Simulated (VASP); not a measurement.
A run of VASP 6.6.1 is set up as follows.

File INCAR:

```
PREC = Accurate ; ENCUT = 600
EDIFF = 1E-7 ; ISMEAR = 0
SIGMA = 0.1 ; LREAL = F
LASPH = T ; NELM = 200
ALGO = Normal ; ISIF = 3
LWAVE = F ; LCHARG = F
GGA = PE ; IBRION = 2
NSW = 90 ; EDIFFG = -0.04
GGA_COMPAT = F ; NELMIN = 4
LMAXMIX = 6
```

Contents of KPOINTS:

```
Automatic mesh
0
Gamma
  6 6 4
```

Contents of POSCAR:

```
HoO3
1.0
    3.6712506800      0.0000000000      0.0000000000
   -1.8356253400      3.1793963500      0.0000000000
    0.0000000000      0.0000000000      4.0477200200
Ho O
1 3
Direct
    0.0000000000      0.0000000000      0.5000000000
    0.3333333300      0.6666666700      0.6099893500
    0.6666666700      0.3333333300      0.3900106500
    0.0000000000      0.0000000000      0.0000000000
```

Potentials or basis: VASP PAW PBE potentials, release 64 (Ho_3, O), 4f in core.

The run is started by

```console
$ cat potpaw_PBE.64/Ho_3/POTCAR potpaw_PBE.64/O/POTCAR > POTCAR
$ mpirun -np 1 vasp_std > vasp.out
```

Question: Predict the relaxed volume.

Answer: 13.73 Å³/atom.

Question: Estimate the space group after relaxing (to 0.1 Å).

Answer: P-3m1 (No. 164).

Question: Estimate the band gap on the k mesh.

Answer: Zero (an odd number of electrons rules out a gap without spin polarisation).

Final structure:
```
CELL_PARAMETERS angstrom
3.74528 0.00000 0.00000
-1.87264 3.24350 0.00000
0.00000 0.00000 4.51981
ATOMIC_POSITIONS crystal
Ho 0.00000 0.00000 0.50000
O 0.33333 0.66667 0.68156
O 0.66667 0.33333 0.31844
O 0.00000 0.00000 0.00000
```

Caveat: the k points lie up to 0.35 Å⁻¹ apart in the final cell, too coarse for converged energies and pressures of a metal; the volume moved by over 15 % at a fixed basis, so the end points are rough; spin-orbit coupling is left out, which moves the levels of the heavy elements; the 4f electrons are frozen in the core, so they carry no moment and show no levels; an odd number of electrons without spin polarisation forces a metal; a magnetic or distorted state may lie lower; the run has no spin polarisation. Spin polarisation is off, so any magnetic state and its effect on volume and gap are missing.

The PBE cell relaxation behind this (4 atoms in its input) took 2.7 min (wall time) on one MPI rank of Intel Xeon 6975P-C (Granite Rapids). The host was shared with other jobs, which can slow a run.
